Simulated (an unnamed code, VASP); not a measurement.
# Two plane-wave programs on SrVO3

```xyz
5
Lattice="3.8409 0.0000 0.0000 0.0000 3.8409 0.0000 0.0000 0.0000 3.8409" Properties=species:S:1:pos:R:3 pbc="T T T"
Sr    1.9204    1.9204    1.9204
V     0.0000    0.0000    0.0000
O     0.0000    0.0000    1.9204
O     0.0000    1.9204    0.0000
O     1.9204    0.0000    0.0000
```

Alike in both runs: task relaxation of cell and atoms; functional PBE; k mesh 7 × 7 × 7; occupations fermi-dirac, width 0.05 eV; collinear spin.

|  | VASP | unnamed code |
| --- | --- | --- |
| version | VASP 6.6.1 | unnamed code |
| potentials or method | VASP PAW PBE potentials, release 64 (Sr_sv, V_sv, O) | unnamed-code PAW |
| plane-wave cutoff (eV) | 600 | 420 |
| valence electrons in the cell | 41 | 41 |

|  | VASP | unnamed code | unnamed code less VASP |
| --- | --- | --- | --- |
| gap on the k mesh at the Fermi level, each at its own relaxed structure (eV) | none | none | - |
| net moment per atom (μB) | 0.00 | 0.00 | 0.000 |
| relaxed volume (Å³/atom) | 11.52 | 11.48 | -0.043 |
| relaxed length of the cell vector where the two differ most in proportion (Å) | 3.862 | 3.857 | -0.0048 |

A gap of «none» marks a metal or a gap that the smearing closes.

Noted on the unnamed code's run: the plane-wave basis is chosen anew once the cell has moved, so the energies of steps on either side of that aren't comparable.

Cost of the runs:

|  | VASP | unnamed code |
| --- | --- | --- |
| wall time | not given | 38 s |
| run on | 1 core | 2 threads |
| processor | Intel Xeon 8259CL | Intel Xeon at 2.5 GHz (Skylake/Cascade Lake) |
| launch command | `mpirun -np 1 vasp_std > vasp.out` | `dft run input.yaml --threads 2 --pin off --max-ram 5120MiB --backend cpu --events-out ev --progress --plain --runs-dir out` |

Each run was timed once on a host shared with other jobs, which can slow it. The unnamed code's time covers its whole relaxation, of 6 steps. The unnamed code was a development build. These times show the scale of the cost.
